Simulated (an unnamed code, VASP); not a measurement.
One calculation of RbBr, two programs

POSCAR

```
RbBr
1.0
    0.0000000000      3.5393868599      3.4428708604
    3.5393868599      0.0000000000      3.4428708604
    3.5393868599      3.5393868599      0.0000000000
Rb Br
1 1
Direct
    0.0000000000      0.0000000000      0.0000000000
    0.5000000000      0.5000000000      0.5000000000
```

Contents of INCAR.step1:

```
SYSTEM = RbBr
PREC = Accurate
ENCUT = 520
ISMEAR = 0
SIGMA = 0.01
LREAL = .False.
LASPH = .True.
NELM = 100
NBANDS = 15
GGA = PE
ALGO = Normal
EDIFF = 1E-4
LWAVE = .True.
LCHARG = .False.
```

File INCAR.step2:

```
SYSTEM = RbBr
PREC = Accurate
ENCUT = 520
EDIFF = 1E-6
ISMEAR = 0
SIGMA = 0.01
LREAL = .False.
LASPH = .True.
NELM = 100
ALGO = Normal
ISIF = 2
LWAVE = .False.
LCHARG = .False.
METAGGA = R2SCAN
LMIXTAU = .True.
NBANDS = 15
ISTART = 1
```

KPOINTS

```
regular mesh
0
Gamma
  6 6 6
  0 0 0
```

Input for the unnamed code:

```yaml
crystal:
  lattice:
    - [0.0, 3.5393868599, 3.4428708604]
    - [3.5393868599, 0.0, 3.4428708604]
    - [3.5393868599, 3.5393868599, 0.0]
  atoms:
    - { symbol: Rb, position: [0.0, 0.0, 0.0] }
    - { symbol: Br, position: [0.5, 0.5, 0.5] }
kpoints:
  mp_grid: { grid: [6, 6, 6] }
  band_path:
    path:
      - [0.0, 0.0, 0.0]
      - [0.5, 0.0, 0.5]
      - [0.625, 0.25, 0.625]
      - [0.375, 0.375, 0.75]
      - [0.5, 0.5, 0.5]
      - [0.5, 0.25, 0.75]
    npoints: 1
hamiltonian:
  xc: r2scan
scf:
  occupations: { method: fixed }
  n_extra_bands: 4
output:
  forces: true
  stress: true
  eigenvalues: true
```

Change from the starting cell: epitaxial_xy strain +2.3%.

Alike in both runs: task single point; functional r2SCAN; k mesh 6 × 6 × 6; no spin polarisation.

|  | VASP | unnamed code |
| --- | --- | --- |
| version | VASP 6.6.1 | unnamed code |
| potentials or method | VASP PAW PBE potentials, release 64 (Rb_sv, Br) | plane waves, PAW |
| plane-wave cutoff (eV) | 520 | 500 |
| occupations | gaussian, width 0.01 eV | fixed |
| valence electrons in the cell | 16 | 16 |

```csv
,VASP,unnamed code,unnamed code less VASP
gap on the k mesh at the Fermi level (eV),4.78,4.78,0.000
pressure (GPa),-0.4,-0.5,-0.02
"traceless stress, the component that is largest in VASP (GPa)",0.49,0.48,-0.004
```

VASP's potentials were made for PBE, not for r2SCAN.
